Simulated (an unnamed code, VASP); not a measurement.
## W2NCl2: VASP beside the unnamed code

The input INCAR:

```
ALGO = Normal ; DIPOL = 0.5 0.5 0.474
EDIFF = 1E-7 ; ENCUT = 520
GGA = PE ; IDIPOL = 3
ISIF = 2 ; ISMEAR = 0
IVDW = 12 ; LASPH = True
LCHARG = False ; LDIPOL = True
LREAL = False ; LWAVE = False
NBANDS = 32 ; NELM = 100
PREC = Accurate ; SIGMA = 0.1
```

The input KPOINTS:

```
k-points
0
Gamma
  15 15 1
```

File POSCAR:

```
W2NCl2
1.0
    3.1108539222      0.0000000000      0.0000000000
   -1.5554269611      2.6940785241      0.0000000000
    0.0000000000      0.0000000000     35.8568815352
W N Cl
2 1 2
Direct
    0.3333333333      0.6666666667      0.5056985021
    0.6666666667      0.3333333333      0.4425155796
    0.0000000000      0.0000000000      0.4741070409
    0.0000000000      0.0000000000      0.5585665335
    0.0000000000      0.0000000000      0.3896475482
```

Input for the unnamed code:

```yaml
crystal:
  lattice:
    - [3.1108539222, 0.0, 0.0]
    - [-1.5554269611, 2.6940785241, 0.0]
    - [0.0, 0.0, 35.8568815352]
  atoms:
    - { symbol: W, position: [0.3333333333, 0.6666666667, 0.5056985021] }
    - { symbol: W, position: [0.6666666667, 0.3333333333, 0.4425155796] }
    - { symbol: "N", position: [0.0, 0.0, 0.4741070409] }
    - { symbol: Cl, position: [0.0, 0.0, 0.5585665335] }
    - { symbol: Cl, position: [0.0, 0.0, 0.3896475482] }
  periodic: [true, true, false]
basis:
  ecutwfc: 420
kpoints:
  mp_grid: { grid: [15, 15, 1] }
  band_path:
    path:
      - [0, 0, 0]
      - [0.5, 0, 0]
      - [0.333333333333, 0.333333333333, 0]
      - [0, 0, 0]
    npoints: 16
hamiltonian:
  xc: pbe
  dispersion: d3bj
scf:
  occupations: { method: gaussian, width: 0.1 }
output:
  forces: true
  stress: true
  eigenvalues: true
  populations: true
  dos: { projected: true, de: 0.02, nscf_kmesh: { grid: [30, 30, 1] } }
  bader: true
```

Alike in both runs: task single point; functional PBE; dispersion D3(BJ); k mesh 15 × 15 × 1; occupations gaussian, width 0.1 eV; no spin polarisation.

```csv
,VASP,unnamed code
version,VASP 6.6.1,unnamed code
potentials or method,"VASP PAW PBE potentials, release 64 (W_sv, N, Cl)","scalar-relativistic, plane waves, PAW"
plane-wave cutoff (eV),520,420
valence electrons in the cell,47,47
```

The unnamed code gave:

| Item | Value |
| --- | --- |
| gap on the k mesh at the Fermi level (eV) | none |
| rms of the force components (eV/Å) | 0.001 |

Problem. What did VASP give for the same quantities?

Solution. gap on the k mesh at the Fermi level (eV): none; rms of the force components (eV/Å): 0.032.

Atom by atom the forces differ by 0.032 eV/Å (rms over components). A gap of «none» marks a metal or a gap that the smearing closes.

Spin-orbit coupling is off throughout.
